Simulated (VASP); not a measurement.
# Li (P6/mmm) in VASP: notebook

The runs below take Li through relaxation of shape and atoms at fixed volume, relaxation of cell and atoms, with PBE.

Everything below comes from runs of VASP 6.6.1. Logs are shortened: lines on timing, memory, paths and dates and some standing lists are left out, and cuts for length are marked.

## 1. The cell of the first run

It takes space group P6/mmm (No. 191, hexagonal). The conventional cell has a = 3.628 Å, b = 3.628 Å, c = 2.135 Å, α = 90.00°, β = 90.00°, γ = 120.00°. Li (site symmetry 6/mmm) has 14 Li at 2.13 to 2.35 Å within 2.8 Å. Li (site symmetry -6m2) has 11 Li at 2.09 to 2.35 Å within 2.8 Å.

This isn't the form of Li at room conditions, which is bcc.

## 2. Relaxation of shape and atoms at fixed volume, PBE

File INCAR:

```
SYSTEM = Li
  PREC = Accurate
  ENCUT = 600
  EDIFF = 1E-6
  ISMEAR = -1
  SIGMA = 0.08
  LREAL = .False.
  LASPH = .True.
  NELM = 100
  ALGO = Normal
  ISIF = 4
  LWAVE = .False.
  LCHARG = .False.
  GGA = PE
  IBRION = 2
  NSW = 50
  EDIFFG = -0.005
```

File KPOINTS:

```
regular mesh
0
Gamma
  8 8 11
  0 0 0
```

File POSCAR:

```
Li
1.0
    3.6281473866      0.0000000000      0.0000000000
   -1.8140736933      3.1420678054      0.0000000000
    0.0000000000      0.0000000000      2.1345759408
Li
3
Direct
    0.0000000000      0.0000000000      0.0000000000
    0.3333333333      0.6666666667      0.5000000000
    0.6666666667      0.3333333333      0.5000000000
```

Potentials or basis: VASP PAW PBE potentials, release 64 (Li_sv).

On the command line:

```console
> cat potpaw_PBE.64/Li_sv/POTCAR > POTCAR
> mpirun -np 1 vasp_std > vasp.out
```

OUTCAR:

```text
SYSTEM = Li
   PREC = Accurate
   ENCUT = 600
   EDIFF = 1E-6
   ISMEAR = -1
   LREAL = .False.
   LASPH = .True.
   NELM = 100
   ISIF = 4
   GGA = PE
   IBRION = 2
   NSW = 50
   EDIFFG = -0.005

 ion  position               nearest neighbor table
   1  0.000  0.000  0.000-   2 2.35   3 2.35   2 2.35   3 2.35   2 2.35   2 2.35   3 2.35   3 2.35
                             3 2.35   3 2.35   2 2.35   2 2.35
   2  0.333  0.667  0.500-   3 2.09   3 2.09   3 2.09   1 2.35   1 2.35   1 2.35   1 2.35   1 2.35
                             1 2.35
   3  0.667  0.333  0.500-   2 2.09   2 2.09   2 2.09   1 2.35   1 2.35   1 2.35   1 2.35   1 2.35
                             1 2.35

  LATTYP: Found a hexagonal cell.
 ALAT       =     3.6281473866
 C/A-ratio  =     0.5883377144

  Lattice vectors:

 A1 = (   3.6281473866,   0.0000000000,   0.0000000000)
 A2 = (  -1.8140736933,   3.1420678054,   0.0000000000)
 A3 = (   0.0000000000,   0.0000000000,   2.1345759408)

Analysis of symmetry for initial positions (statically):
=====================================================================
 Subroutine PRICEL returns:
 Original cell was already a primitive cell.

 Routine SETGRP: Setting up the symmetry group for a
 hexagonal supercell.

 Subroutine GETGRP returns: Found 24 space group operations
 (whereof 24 operations were pure point group operations)
 out of a pool of 24 trial point group operations.

The static configuration has the point symmetry D_6h.

Analysis of symmetry for dynamics (positions and initial velocities):
=====================================================================
 Subroutine PRICEL returns:
 Original cell was already a primitive cell.

 Routine SETGRP: Setting up the symmetry group for a
 hexagonal supercell.

 Subroutine GETGRP returns: Found 24 space group operations
 (whereof 24 operations were pure point group operations)
 out of a pool of 24 trial point group operations.

The dynamic configuration has the point symmetry D_6h.

 Subroutine INISYM returns: Found 24 space group operations
 (whereof 24 operations are pure point group operations),
 and found     1 'primitive' translations

----------------------------------------------------------------------------------------

                                     Primitive cell

  volume of cell :      24.3339

  direct lattice vectors                    reciprocal lattice vectors
     3.628147387  0.000000000  0.000000000     0.275622761  0.159130875  0.000000000
    -1.814073693  3.142067805  0.000000000     0.000000000  0.318261751  0.000000000
     0.000000000  0.000000000  2.134575941     0.000000000  0.000000000  0.468477125

  length of vectors
     3.628147387  3.628147387  2.134575941     0.318261751  0.318261751  0.468477125

  position of ions in fractional coordinates (direct lattice)
     0.000000000  0.000000000  0.000000000
     0.333333333  0.666666667  0.500000000
     0.666666667  0.333333333  0.500000000

  ion indices of the primitive-cell ions
   primitive index   ion index
                 1           1
                 2           2
                 3           3

----------------------------------------------------------------------------------------

 KPOINTS: regular mesh

Automatic generation of k-mesh.
 Grid dimensions read from file:
 generate k-points for:    8    8   11

 Generating k-lattice:

  Cartesian coordinates                     Fractional coordinates (reciprocal lattice)
     0.034452845  0.019891359  0.000000000     0.125000000  0.000000000  0.000000000
     0.000000000  0.039782719  0.000000000     0.000000000  0.125000000  0.000000000
     0.000000000  0.000000000  0.042588830     0.000000000  0.000000000  0.090909091

  Length of vectors
     0.039782719  0.039782719  0.042588830

  Shift w.r.t. Gamma in fractional coordinates (k-lattice)
     0.000000000  0.000000000  0.000000000

 Subroutine IBZKPT returns following result:
 ===========================================

 Found     60 irreducible k-points:

 Following reciprocal coordinates:
            Coordinates               Weight
  0.000000  0.000000  0.000000      1.000000
  0.125000 -0.000000  0.000000      6.000000
  0.250000 -0.000000  0.000000      6.000000
  0.375000 -0.000000  0.000000      6.000000
  0.500000 -0.000000  0.000000      3.000000
  0.125000  0.125000  0.000000      6.000000
[... 16 lines left out ...]
  0.250000 -0.000000  0.181818     12.000000
  0.375000 -0.000000  0.181818     12.000000
 [... further k-points ...]
   k-points           NKPTS =     60   k-points in BZ     NKDIM =     60   number of bands    NBANDS=      8
   number of dos      NEDOS =    301   number of ions     NIONS =      3
   total plane-waves  NPLWV =  16200
   dimension x,y,z NGX =    30 NGY =   30 NGZ =   18
   dimension x,y,z NGXF=    60 NGYF=   60 NGZF=   36
   ions per type =               3
   NGX,Y,Z   is equivalent  to a cutoff of  13.75, 13.75, 14.02 a.u.
   NGXF,Y,Z  is equivalent  to a cutoff of  27.49, 27.49, 28.04 a.u.
 SYSTEM =  Li
   PREC   = accura    normal or accurate (medium, high low for compatibility)
   ISTART =      0    job   : 0-new  1-cont  2-samecut
   ICHARG =      2    charge: 1-file 2-atom 10-const
   ISPIN  =      1    spin polarized calculation?
   LNONCOLLINEAR =      F non collinear calculations
   LSORBIT =      F    spin-orbit coupling
   LASPH  =      T    aspherical Exc in radial PAW
   ENCUT  =  600.0 eV  44.10 Ry    6.64 a.u.   7.25  7.25  4.26*2*pi/ulx,y,z
   NELM   =    100;   NELMIN=  2; NELMDL= -5     # of ELM steps
   EDIFF  = 0.1E-05   stopping-criterion for ELM
   LREAL  =      F    real-space projection
   EDIFFG = -.5E-02   stopping-criterion for IOM
   NSW    =     50    number of steps for IOM
   IBRION =      2    ionic relax: 0-MD 1-quasi-New 2-CG
   NFREE  =      1    steps in history (QN), initial steepest desc. (CG)
   ISIF   =      4    stress and relaxation
   ISYM   =      2    0-nonsym 1-usesym 2-fastsym
   POTIM  = 0.5000    time-step for ionic-motion
   TEBEG  =    0.0;   TEEND  =   0.0 temperature during run
   PSTRESS=    0.0 pullay stress
   NELECT =       9.0000    total number of electrons
   NUPDOWN=      -1.0000    fix difference up-down
   EMIN   =  10.00;   EMAX   =-10.00  energy-range for DOS
   EFERMI =   0.00;   METHOD = LEGACY
   ISMEAR =    -1;   SIGMA  =   0.08  broadening in eV -4-tet -1-fermi 0-gaus
   EFERMI_NEDOS =   21; number of points for ismear=-14 and -15
   IALGO  =     38    algorithm
   IMIX   =      4    mixing-type and parameters
     AMIX     =   0.40;   BMIX     =  1.00
     AMIX_MAG =   1.60;   BMIX_MAG =  1.00
  volume/ion in A,a.u.               =       8.11        54.74
  Fermi-wavevector in a.u.,A,eV,Ry     =   1.175127  2.220669 18.788619  1.380925
  Thomas-Fermi vector in A             =   2.311513
   LORBIT       =      0    0 simple, 1 ext, 2 COOP (PROOUT), +10 PAW based schemes
   GGA     = PE    functional components
   LHFCALC =     F    Hartree Fock is set to
   AEXX    =    0.0000 exact exchange contribution
   IVDW    =     0    specifies the selected vdW correction
   LEPSILON=     F    determine dielectric tensor
   LRPA    =     F    only Hartree local field effects (RPA)
 conjugate gradient relaxation of ions
 non-spin polarized calculation
  energy-cutoff  :      600.00
  volume of cell :       24.33
 maximum number of plane-waves:       831
 NGX is ok and might be reduce to    30

--------------------------------------- Ionic step        1  -------------------------------------------

 number of electron       8.9999998 magnetization

 Free energy of the ion-electron system (eV)
  ---------------------------------------------------
  ext. energy  EPLUGINS =         0.00000000
  ---------------------------------------------------
  free energy    TOTEN  =        -2.34735616 eV

  energy without entropy =       -2.32603948  energy(sigma->0) =       -2.33669782

------------------------ aborting loop because EDIFF is reached ----------------------------------------

  FORCE on cell =-STRESS in cart. coord.  units (eV):
  Direction    XX          YY          ZZ          XY          YZ          ZX
  --------------------------------------------------------------------------------------
  -------------------------------------------------------------------------------------
  Total        9.0966657      9.0966657      8.1928518      0.0000000      0.0000000      0.0000000
  in kB      598.9364322    598.9364322    539.4281393      0.0000000      0.0000000      0.0000000
  external PRESSURE =     579.1003346 kB  Pullay stress =       0.0000000 kB

 VOLUME and BASIS-vectors are now :
 -----------------------------------------------------------------------------
  energy-cutoff  :      600.00
  volume of cell :       24.33
      direct lattice vectors                 reciprocal lattice vectors
     3.628147387  0.000000000  0.000000000     0.275622761  0.159130875  0.000000000
    -1.814073693  3.142067805  0.000000000     0.000000000  0.318261751  0.000000000
     0.000000000  0.000000000  2.134575941     0.000000000  0.000000000  0.468477125
[... 112 lines left out ...]
 POSITION                                       TOTAL-FORCE (eV/Angst)
 -----------------------------------------------------------------------------------
      0.00000      0.00000      0.00000        -0.000000     -0.000000      0.000000
     -0.00000      2.18871      0.97758        -0.000000      0.000000      0.000000
      1.89548      1.09436      0.97758         0.000000     -0.000000     -0.000000
 -----------------------------------------------------------------------------------
    total drift:                               -0.000000      0.000000      0.000000

  FREE ENERGIE OF THE ION-ELECTRON SYSTEM (eV)
  ---------------------------------------------------
  free  energy   TOTEN  =        -2.3630771113 eV

  energy  without entropy=       -2.3414440339  energy(sigma->0) =       -2.35226057

--------------------------------------- Ionic step        5  -------------------------------------------

 number of electron       9.0000012 magnetization

 Free energy of the ion-electron system (eV)
  ---------------------------------------------------
  ext. energy  EPLUGINS =         0.00000000
  ---------------------------------------------------
  free energy    TOTEN  =        -2.37165856 eV

  energy without entropy =       -2.35388069  energy(sigma->0) =       -2.36276963

 E-fermi :   4.4757     XC(G=0):  -9.6949

 val. band max:        4.3313151668   @ k =   0.2500   0.1250   0.1818
 cond. band min:       4.4907008879   @ k =   0.2500  -0.0000   0.0000
 fundamental gap:      0.1593857211
 Fermi energy:         4.4756940998

 k-point     1 :       0.0000    0.0000    0.0000
  band No.  band energies     occupation
      1     -41.4242      2.00000
      2     -41.0137      2.00000
      3     -40.9802      2.00000
      4       0.5357      2.00000
      5       7.1547      0.00000
      6       7.1547      0.00000
      7       7.1563      0.00000
      8       7.1564      0.00000

 k-point     2 :       0.1250   -0.0000    0.0000
  band No.  band energies     occupation
      1     -41.4050      2.00000
      2     -41.0220      2.00000
      3     -40.9910      2.00000
      4       0.6166      2.00000
      5       5.4613      0.00001
      6       5.6018      0.00000
      7       8.9376      0.00000
      8       9.1495      0.00000
[... 221 lines left out ...]
 k-point    23 :       0.2500   -0.0000    0.1818
  band No.  band energies     occupation
      1     -41.2334      2.00000
      2     -40.9709      2.00000
      3     -40.9318      2.00000
      4       1.4450      2.00000
      5       5.0071      0.00260
      6       5.6964      0.00000
      7      11.0300      0.00000
      8      12.7696      0.00000

 k-point    24 :       0.3750   -0.0000    0.1818
  band No.  band energies     occupation
      1     -41.1653      2.00000
      2     -41.0166      2.00000
      3     -40.9542      2.00000
      4       1.9467      2.00000
      5       3.7017      1.99987
      6       5.0301      0.00195
      7      11.5146      0.00000
      8      15.6133      0.00000

 [... further k-points ...]

------------------------ aborting loop because EDIFF is reached ----------------------------------------

  FORCE on cell =-STRESS in cart. coord.  units (eV):
  Direction    XX          YY          ZZ          XY          YZ          ZX
  --------------------------------------------------------------------------------------
  -------------------------------------------------------------------------------------
  Total        8.6734194      8.6734194      8.6889399      0.0000000      0.0000000      0.0000000
  in kB      571.0693446    571.0693446    572.0912323      0.0000000      0.0000000      0.0000000
  external PRESSURE =     571.4099738 kB  Pullay stress =       0.0000000 kB

 VOLUME and BASIS-vectors are now :
 -----------------------------------------------------------------------------
  energy-cutoff  :      600.00
  volume of cell :       24.33
      direct lattice vectors                 reciprocal lattice vectors
     3.732838361  0.000000000  0.000000000     0.267892661  0.154667900 -0.000000000
    -1.866419180  3.232732848  0.000000000     0.000000000  0.309335799 -0.000000000
     0.000000000  0.000000000  2.016522552    -0.000000000 -0.000000000  0.495903207

 POSITION                                       TOTAL-FORCE (eV/Angst)
 -----------------------------------------------------------------------------------
     -1.86642      3.23273      0.00000        -0.000000     -0.000000      0.000000
     -0.00000      2.15516      1.00826         0.000000     -0.000000     -0.000000
      1.86642      1.07758      1.00826        -0.000000      0.000000      0.000000
 -----------------------------------------------------------------------------------
    total drift:                               -0.000000      0.000000      0.000000

  FREE ENERGIE OF THE ION-ELECTRON SYSTEM (eV)
  ---------------------------------------------------
  free  energy   TOTEN  =        -2.3716585577 eV

  energy  without entropy=       -2.3538806934  energy(sigma->0) =       -2.36276963

 reached required accuracy - stopping structural energy minimisation
```

Wall time 20 s (1 thread of Intel Xeon 6975P-C (Granite Rapids), shared host); peak memory 0.13 GiB.

What came out:

```yaml
Free_energy: -2.3717 eV
Energy_gained_by_relaxing: 8.1 meV/atom
Ionic_steps: 5
Pressure_after_relaxing: 57.1 GPa
Band_gap_on_the_k_mesh: zero (an odd number of electrons rules out a gap without spin polarisation)
```

Step by step:
| step | energy change (eV) | largest force (eV/Å) | pressure (GPa) | volume (Å³) |
| --- | --- | --- | --- | --- |
| 1 | 0.0000 | 0.0000 | 57.91 | 24.33 |
| 2 | -0.0079 | 0.0000 | 57.80 | 24.33 |
| 3 | -0.0210 | 0.0000 | 57.49 | 24.33 |
| 4 | -0.0157 | 0.0000 | 56.32 | 24.33 |
| 5 | -0.0243 | 0.0000 | 57.14 | 24.33 |

Final structure:
```cif
data_structure
_symmetry_space_group_name_H-M 'P 1'
_symmetry_Int_Tables_number 1
_cell_length_a 3.7328
_cell_length_b 3.7328
_cell_length_c 2.0165
_cell_angle_alpha 90.000
_cell_angle_beta 90.000
_cell_angle_gamma 120.000
_cell_volume 24.33
loop_
_atom_site_label
_atom_site_type_symbol
_atom_site_fract_x
_atom_site_fract_y
_atom_site_fract_z
_atom_site_occupancy
Li1 Li 0.00000 0.00000 0.00000 1
Li2 Li 0.33333 0.66667 0.50000 1
Li3 Li 0.66667 0.33333 0.50000 1
```

Levels at points of the mesh, in eV from the Fermi level:
| k point | band 2 | band 3 | band 4 | band 5 | band 6 | band 7 |
| --- | --- | --- | --- | --- | --- | --- |
| (0.00, 0.00, 0.00) | -45.49 | -45.46 | -3.94 | 2.68 | 2.68 | 2.68 |
| (0.50, 0.00, 0.00) | -45.65 | -45.52 | -2.55 | -2.52 | -0.87 | 7.42 |

Caveat: the cutoff is under 1.25 times the usual one of these potentials, so pressure, stress and relaxed cells hold a basis-set (Pulay) error.

## 3. Relaxation of shape and atoms at fixed volume, PBE

This run uses another cell than the first one, of 9.13 Å³/atom.

File INCAR:

```
SYSTEM = Li
ALGO = Normal ; EDIFF = 1E-6
EDIFFG = -0.005 ; ENCUT = 600
GGA = PE ; IBRION = 2
ISIF = 4 ; ISMEAR = -1
LASPH = .True. ; LCHARG = .False.
LREAL = .False. ; LWAVE = .False.
NELM = 100 ; NSW = 50
PREC = Accurate ; SIGMA = 0.08
```

File KPOINTS:

```
k-points
0
Gamma
  8 8 11
  0 0 0
```

File POSCAR:

```
Li
1.0
    3.7734253432      0.0000000000      0.0000000000
   -1.8867126716      3.2678822065      0.0000000000
    0.0000000000      0.0000000000      2.2200484418
Li
3
Direct
    0.0000000000      0.0000000000      0.0000000000
    0.3333333333      0.6666666667      0.5000000000
    0.6666666667      0.3333333333      0.5000000000
```

Potentials or basis: VASP PAW PBE potentials, release 64 (Li_sv).

On the command line:

```console
> cat potpaw_PBE.64/Li_sv/POTCAR > POTCAR
> mpirun -np 1 vasp_std > vasp.out
```

It took 22 s on 1 thread of Intel Xeon 6975P-C (Granite Rapids), shared host; peak memory 0.14 GiB.

Results (log left out):

* Free energy: -3.3039 eV
* Energy gained by relaxing: 4.6 meV/atom
* Ionic steps: 6
* Pressure after relaxing: 40.9 GPa
* Band gap on the k mesh: zero (an odd number of electrons rules out a gap without spin polarisation)

Step by step:
| step | energy change (eV) | largest force (eV/Å) | pressure (GPa) | volume (Å³) |
| --- | --- | --- | --- | --- |
| 1 | 0.0000 | 0.0000 | 41.35 | 27.38 |
| 2 | -0.0049 | 0.0000 | 41.26 | 27.38 |
| 3 | -0.0128 | 0.0000 | 41.05 | 27.38 |
| 4 | -0.0024 | 0.0000 | 40.52 | 27.38 |
| 5 | -0.0138 | 0.0000 | 40.96 | 27.38 |
| 6 | -0.0139 | 0.0000 | 40.93 | 27.38 |

Final structure:
```
Li
1.0
     3.85051    0.00000    0.00000
    -1.92526    3.33464    0.00000
     0.00000    0.00000    2.13205
Li
3
Direct
  0.00000 0.00000 0.00000
  0.33333 0.66667 0.50000
  0.66667 0.33333 0.50000
```

Levels at points of the mesh, in eV from the Fermi level:
```tsv
k point	band 2	band 3	band 4	band 5	band 6	band 7
(0.00, 0.00, 0.00)	-45.49	-45.48	-4.04	2.73	2.73	2.74
(0.50, 0.00, 0.00)	-45.61	-45.52	-2.51	-2.48	-0.61	6.70
```

Caveat: the cutoff is under 1.25 times the usual one of these potentials, so pressure, stress and relaxed cells hold a basis-set (Pulay) error.

[end of part 1 of 3]

The gap in the log of VASP goes by the Fermi energy; the results here count the filled bands.